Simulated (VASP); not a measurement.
# PtSe2 (P-3m1) in VASP: single point with HSE06

Aim: the single point of PtSe2 with HSE06.

All numbers are computed with VASP 6.6.1; they aren't measurements. Logs are shortened: lines on timing, memory, paths and dates and some standing lists are left out, and cuts for length are marked.

## (1) The cell of the first run

It takes space group P-3m1 (No. 164, trigonal). Conventional cell: a = 3.580 Å, b = 3.580 Å, c = 5.816 Å, α = 90.00°, β = 90.00°, γ = 120.00°. Pt (site symmetry -3m) has 6 Se at 2.49 Å within 3.3 Å. Within 3.3 Å of Se (site symmetry 3m) lie 3 Pt at 2.49 Å.

## (2) Single point, HSE06 (epitaxial xy strain -4.0%)

The input, POSCAR:

```
PtSe2
1.0
    3.5795043518      0.0000000000      0.0000000000
   -1.7897521759      3.0999417017      0.0000000000
    0.0000000000      0.0000000000      5.8164888350
Pt Se
1 2
Direct
    0.0000000000      0.0000000000      0.0000000000
    0.3333333333      0.6666666667      0.2379399984
    0.6666666667      0.3333333333      0.7620600016
```

The input, INCAR.step1:

```
ALGO = Normal ; EDIFF = 1E-5
ENCUT = 520 ; GGA = PE
ISIF = 2 ; ISMEAR = 0
KPAR = 4 ; LASPH = True
LREAL = False ; LWAVE = True
NBANDS = 18 ; NELM = 100
PREC = Accurate ; SIGMA = 0.01
```

The input, INCAR.step2:

```
ALGO = Normal ; EDIFF = 1E-6
ENCUT = 520 ; GGA = PE
HFSCREEN = 0.2079 ; ISIF = 2
ISMEAR = 0 ; ISTART = 1
KPAR = 4 ; LASPH = True
LCHARG = True ; LHFCALC = True
LREAL = False ; LVHAR = True
LWAVE = False ; NBANDS = 18
NELM = 100 ; PREC = Accurate
PRECFOCK = Normal ; SIGMA = 0.01
```

The input, KPOINTS:

```
k-points
0
Gamma
  6 6 4
```

Potentials or basis: VASP PAW PBE potentials, release 64 (Pt, Se).

On the command line:

```bash
> cat potpaw_PBE.64/Pt/POTCAR potpaw_PBE.64/Se/POTCAR > POTCAR
> cp INCAR.step1 INCAR
> mpirun -np 4 vasp_std > vasp.out
> cp INCAR.step2 INCAR
> mpirun -np 4 vasp_std > vasp.out
```

OUTCAR:

```text
EDIFF = 1E-6
   ENCUT = 520
   GGA = PE
   HFSCREEN = 0.2079
   ISIF = 2
   ISMEAR = 0
   ISTART = 1
   LASPH = True
   LHFCALC = True
   LREAL = False
   NELM = 100
   PREC = Accurate
   PRECFOCK = Normal

 ion  position               nearest neighbor table
   1  0.000  0.000  0.000-   2 2.49   3 2.49   3 2.49   2 2.49   3 2.49   2 2.49
   2  0.333  0.667  0.238-   1 2.49   1 2.49   1 2.49
   3  0.667  0.333  0.762-   1 2.49   1 2.49   1 2.49

  LATTYP: Found a hexagonal cell.
 ALAT       =     3.5795043518
 C/A-ratio  =     1.6249425237

  Lattice vectors:

 A1 = (   3.5795043518,   0.0000000000,   0.0000000000)
 A2 = (  -1.7897521759,   3.0999417017,   0.0000000000)
 A3 = (   0.0000000000,   0.0000000000,   5.8164888350)

Analysis of symmetry for initial positions (statically):
=====================================================================
 Subroutine PRICEL returns:
 Original cell was already a primitive cell.

 Routine SETGRP: Setting up the symmetry group for a
 hexagonal supercell.

 Subroutine GETGRP returns: Found 12 space group operations
 (whereof 12 operations were pure point group operations)
 out of a pool of 24 trial point group operations.

The static configuration has the point symmetry D_3d.

Analysis of symmetry for dynamics (positions and initial velocities):
=====================================================================
 Subroutine PRICEL returns:
 Original cell was already a primitive cell.

 Routine SETGRP: Setting up the symmetry group for a
 hexagonal supercell.

 Subroutine GETGRP returns: Found 12 space group operations
 (whereof 12 operations were pure point group operations)
 out of a pool of 24 trial point group operations.

The dynamic configuration has the point symmetry D_3d.

 Subroutine INISYM returns: Found 12 space group operations
 (whereof 12 operations are pure point group operations),
 and found     1 'primitive' translations

----------------------------------------------------------------------------------------

                                     Primitive cell

  volume of cell :      64.5412
[... 91 lines left out ...]
   LREAL  =      F    real-space projection
   EDIFFG = 0.1E-04   stopping-criterion for IOM
   NSW    =      0    number of steps for IOM
   IBRION =     -1    ionic relax: 0-MD 1-quasi-New 2-CG
   NFREE  =      0    steps in history (QN), initial steepest desc. (CG)
   ISIF   =      2    stress and relaxation
   ISYM   =      3    0-nonsym 1-usesym 2-fastsym
   POTIM  = 0.5000    time-step for ionic-motion
   TEBEG  =    0.0;   TEEND  =   0.0 temperature during run
   PSTRESS=    0.0 pullay stress
   NELECT =      22.0000    total number of electrons
   NUPDOWN=      -1.0000    fix difference up-down
   EMIN   =  10.00;   EMAX   =-10.00  energy-range for DOS
   EFERMI =   0.00;   METHOD = LEGACY
   ISMEAR =     0;   SIGMA  =   0.01  broadening in eV -4-tet -1-fermi 0-gaus
   EFERMI_NEDOS =   21; number of points for ismear=-14 and -15
   IALGO  =     38    algorithm
   IMIX   =      1    mixing-type and parameters
     AMIX     =   0.40;   BMIX     =  1.00
     AMIX_MAG =   1.60;   BMIX_MAG =  1.00
  volume/ion in A,a.u.               =      21.51       145.18
  Fermi-wavevector in a.u.,A,eV,Ry     =   1.143589  2.161070 17.793641  1.307796
  Thomas-Fermi vector in A             =   2.280284
   LORBIT       =      0    0 simple, 1 ext, 2 COOP (PROOUT), +10 PAW based schemes
   GGA     = PE    functional components
   LHFCALC =     T    Hartree Fock is set to
   PRECFOCK=normal    Normal, Fast or Accurate (Low or Medium for compatibility)
   ENCUT4O =  -1.0   cutoff for four orbital integrals eV
   NKREDX  =     1    reduce k-point grid by
   NKREDY  =     1    reduce k-point grid by
   NKREDZ  =     1    reduce k-point grid by
   AEXX    =    0.2500 exact exchange contribution
   HFSCREEN=    0.2079 screening length (either q_TF or 0.3 A-1)
   HFSCREENC=   0.2079 screening length for correlation (either q_TF or 0.3 A-1)
   ENCUTFOCK=  -1.0 apply spherical cutoff to Coloumb kernel
   IVDW    =     0    specifies the selected vdW correction
   LEPSILON=     F    determine dielectric tensor
   LRPA    =     F    only Hartree local field effects (RPA)
 non-spin polarized calculation
 Gauss-broadening in eV      SIGMA  =   0.01
  energy-cutoff  :      520.00
  volume of cell :       64.54
 maximum number of plane-waves:      1762
 NGX is ok and might be reduce to    28

 number of electron      21.9999998 magnetization

 Free energy of the ion-electron system (eV)
  ---------------------------------------------------
  ext. energy  EPLUGINS =         0.00000000
  ---------------------------------------------------
  free energy    TOTEN  =       -17.15495753 eV

  energy without entropy =      -17.15495753  energy(sigma->0) =      -17.15495753

 E-fermi :   5.0743     XC(G=0):  -8.4555

 val. band max:        4.9564477540   @ k =   0.0000   0.0000   0.0000
 cond. band min:       6.1575170382   @ k =   0.3333   0.3333   0.0000
 fundamental gap:      1.2010692841
 Fermi energy:         5.0743109976

 k-point     1 :       0.0000    0.0000    0.0000
  band No.  band energies     occupation
      1     -11.5244      2.00000
      2      -9.2302      2.00000
      3      -2.5752      2.00000
      4      -1.4365      2.00000
      5      -1.4365      2.00000
      6       0.5395      2.00000
[... 481 lines left out ...]
      5      -1.5912      2.00000
      6       0.2265      2.00000
[... 10 lines left out ...]
     17      13.6165      0.00000
     18      16.8349      0.00000

------------------------ aborting loop because EDIFF is reached ----------------------------------------

  FORCE on cell =-STRESS in cart. coord.  units (eV):
  Direction    XX          YY          ZZ          XY          YZ          ZX
  --------------------------------------------------------------------------------------
  -------------------------------------------------------------------------------------
  Total        2.3898412      2.3898412     -0.2156971      0.0000000      0.0000000     -0.0000000
  in kB       59.3256231     59.3256231     -5.3544834      0.0000000      0.0000000     -0.0000000
  external PRESSURE =      37.7655876 kB  Pullay stress =       0.0000000 kB

 VOLUME and BASIS-vectors are now :
 -----------------------------------------------------------------------------
  energy-cutoff  :      520.00
  volume of cell :       64.54
      direct lattice vectors                 reciprocal lattice vectors
     3.579504352  0.000000000  0.000000000     0.279368287  0.161293356  0.000000000
    -1.789752176  3.099941702  0.000000000     0.000000000  0.322586712  0.000000000
     0.000000000  0.000000000  5.816488835     0.000000000  0.000000000  0.171925027

 POSITION                                       TOTAL-FORCE (eV/Angst)
 -----------------------------------------------------------------------------------
      0.00000      0.00000      0.00000         0.000000      0.000000      0.000000
     -0.00000      2.06663      1.38398         0.000000      0.000000     -0.353047
      1.78975      1.03331      4.43251        -0.000000      0.000000      0.353047
 -----------------------------------------------------------------------------------
    total drift:                                0.000000      0.000000     -0.000000

  FREE ENERGIE OF THE ION-ELECTRON SYSTEM (eV)
  ---------------------------------------------------
  free  energy   TOTEN  =       -17.1549575310 eV

  energy  without entropy=      -17.1549575310  energy(sigma->0) =      -17.15495753
```

OUTCAR.step1:

```text
EDIFF = 1E-5
   ENCUT = 520
   GGA = PE
   ISIF = 2
[... 729 lines left out ...]
      0.00000      0.00000      0.00000        -0.000000      0.000000      0.000000
     -0.00000      2.06663      1.38398         0.000000     -0.000000      0.199195
      1.78975      1.03331      4.43251        -0.000000      0.000000     -0.199195
 -----------------------------------------------------------------------------------
    total drift:                               -0.000000     -0.000000      0.000000

  FREE ENERGIE OF THE ION-ELECTRON SYSTEM (eV)
  ---------------------------------------------------
  free  energy   TOTEN  =       -14.0939535307 eV

  energy  without entropy=      -14.0939535307  energy(sigma->0) =      -14.09395353
```

Wall time 8.9 min (4 MPI ranks of Oxide Virtual Turin-like, shared host); peak memory 0.29 GiB.

Results:

| Quantity | Value |
| --- | --- |
| Free energy | -17.1550 eV |
| Pressure | 3.8 GPa |
| Largest force | 0.353 eV/Å |
| Band gap on the k mesh | 1.20 eV (least direct gap 1.86 eV) |

Forces in eV/Å, atoms in the order of the input:
```
Pt   0.000  0.000  0.000
Se   0.000  0.000 -0.353
Se   0.000  0.000  0.353
```

Stress tensor (GPa, compression positive):
```
 5.93  0.00  0.00
 0.00  5.93  0.00
 0.00  0.00 -0.54
```

Caveat: the cell differs from its parent crystal (epitaxial xy strain -4.0%); the stress differs along the axes, from -1 to 6 GPa; the PAW data sets were made with another functional, which shifts forces and pressure a little; spin-orbit coupling is left out, which moves the levels of the heavy elements; this functional lacks dispersion, which binds layers or chains, so the pressure and a relaxed spacing across them are unreliable. A k mesh can miss the band edges.
